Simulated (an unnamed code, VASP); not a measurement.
**Two plane-wave programs on GaP**

Contents of INCAR:

```
SYSTEM = GaP
ALGO = Normal
EDIFF = 1E-7
EDIFFG = -0.04
ENCUT = 600
GGA = PE
IBRION = 2
ISIF = 3
ISMEAR = 0
LASPH = .TRUE.
LCHARG = .FALSE.
LREAL = .FALSE.
LWAVE = .FALSE.
NELM = 80
NSW = 90
PREC = Accurate
SIGMA = 0.1
```

File KPOINTS:

```
k-points
0
G
  6 6 6
  0 0 0
```

POSCAR

```
GaP
1.0
    3.5197930000      0.0000000000      0.0000000000
    0.0000000000      3.5197930000      0.0000000000
    0.0000000000      0.0000000000      3.5197930000
Ga P
1 1
Direct
    0.5000000000      0.5000000000      0.5000000000
    0.0000000000      0.0000000000      0.0000000000
```

Input for the unnamed code:

```yaml
crystal:
  lattice:
    - [3.519793, 0.0, 0.0]
    - [0.0, 3.519793, 0.0]
    - [0.0, 0.0, 3.519793]
  atoms:
    - { symbol: Ga, position: [0.5, 0.5, 0.5] }
    - { symbol: P, position: [0.0, 0.0, 0.0] }
basis:
  ecutwfc: 420
kpoints:
  mp_grid: { grid: [6, 6, 6] }
hamiltonian:
  xc: pbe
scf:
  occupations: { method: gaussian, width: 0.1 }
  lower_state_search: "off"
output:
  forces: true
  stress: true
  eigenvalues: true
relax:
  adjacent_minimum: "off"
  f_tol: 0.04
  max_steps: 70
  cell: { stress_tol: 0.4 }
```

Alike in both runs: task relaxation of cell and atoms; functional PBE; k mesh 6 × 6 × 6; occupations gaussian, width 0.1 eV; no spin polarisation.

|  | VASP | unnamed code |
| --- | --- | --- |
| version | VASP 6.6.1 | unnamed code |
| potentials or method | VASP PAW PBE potentials, release 64 (Ga_d, P), cutoff 600 eV | scalar-relativistic, plane waves, PAW |
| valence electrons in the cell | 18 | 18 |

|  | VASP | unnamed code | unnamed code less VASP |
| --- | --- | --- | --- |
| gap on the k mesh at the Fermi level, each at its own relaxed structure (eV) | none | none | - |
| relaxed volume (Å³/atom) | 16.74 | 16.75 | +0.003 |
| relaxed length of the cell vector where the two differ most in proportion (Å) | 3.223 | 3.223 | +0.0002 |

A gap of «none» marks a metal or a gap that the smearing closes.

Noted on VASP's run: the volume moved by over 15 %; too few bands were computed for a metal, which touches its energy and stress.

Time and hardware:

- unnamed code: 12 s of wall time on 1 thread of an AMD EPYC (Zen 3), started by `dft run input.yaml --threads 1 --pin off --max-ram 2560MiB --backend cpu --events-out ev --progress --plain --runs-dir out`.

Each time is that of a single run on a shared host, so it is rough. The unnamed code's time covers its whole relaxation, of 6 steps. The unnamed code was a development build.
